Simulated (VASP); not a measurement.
Wanted: the native input for a VASP 6.6.1 run.

- Task: single point
- Functional: PBE
- Potentials or basis: VASP PAW PBE potentials, release 64 (Pt, H)
- Cutoff: 520 eV
- k mesh: 6 × 6 × 1
- Occupations: gaussian, width 0.1 eV
- Spin: no spin polarisation
- Dipole correction: yes
- Further INCAR settings: ALGO = Normal; EDIFF = 1e-06; NBANDS = 72

The structure of HPt12 lies in POSCAR:

```
HPt12
1.0
    5.6143281343      0.0000000000      0.0000000000
   -2.8071640672      4.8621507895      0.0000000000
    0.0000000000      0.0000000000     20.1192653717
Pt H
12 1
Direct
    0.3333333333      0.1666666667      0.1988144162
    0.3333333333      0.6666666667      0.1988144162
    0.8333333333      0.1666666667      0.1988144162
    0.8333333333      0.6666666667      0.1988144162
    0.1666666667      0.3333333333      0.3136150014
    0.1666666667      0.8333333333      0.3136150014
    0.6666666667      0.3333333333      0.3136150014
    0.6666666667      0.8333333333      0.3136150014
    0.0000000000      0.0000000000      0.4284085533
    0.0000000000      0.5000000000      0.4284085533
    0.5000000000      0.0000000000      0.4284085533
    0.5000000000      0.5000000000      0.4284085533
    0.0833333333      0.3333333333      0.4833993599
```

The input as run:

INCAR

```
PREC = Accurate
ENCUT = 520
EDIFF = 1E-6
ISMEAR = 0
SIGMA = 0.1
LREAL = F
LASPH = T
NELM = 100
ALGO = Normal
ISIF = 2
LWAVE = F
LCHARG = F
LDIPOL = T
IDIPOL = 3
DIPOL = 0.5 0.5 0.327
GGA = PE
NBANDS = 72
```

KPOINTS

```
Automatic mesh
0
Gamma
  6 6 1
```

Potentials or basis: VASP PAW PBE potentials, release 64 (Pt, H).

Run with:

```bash
$ cat potpaw_PBE.64/Pt/POTCAR potpaw_PBE.64/H/POTCAR > POTCAR
$ mpirun -np 1 vasp_std > vasp.out
```

It gave:

```
Largest force          : 0.355 eV/Å
Band gap on the k mesh : zero (an odd number of electrons rules out a gap without spin polarisation)
```

Caveat: spin-orbit coupling is left out, which moves the levels of the heavy elements.

Run time: 30 min on 1 thread of Intel(R) Xeon(R) Platinum 8488C (Sapphire Rapids), with other jobs on the host, peak memory 0.9 GiB.
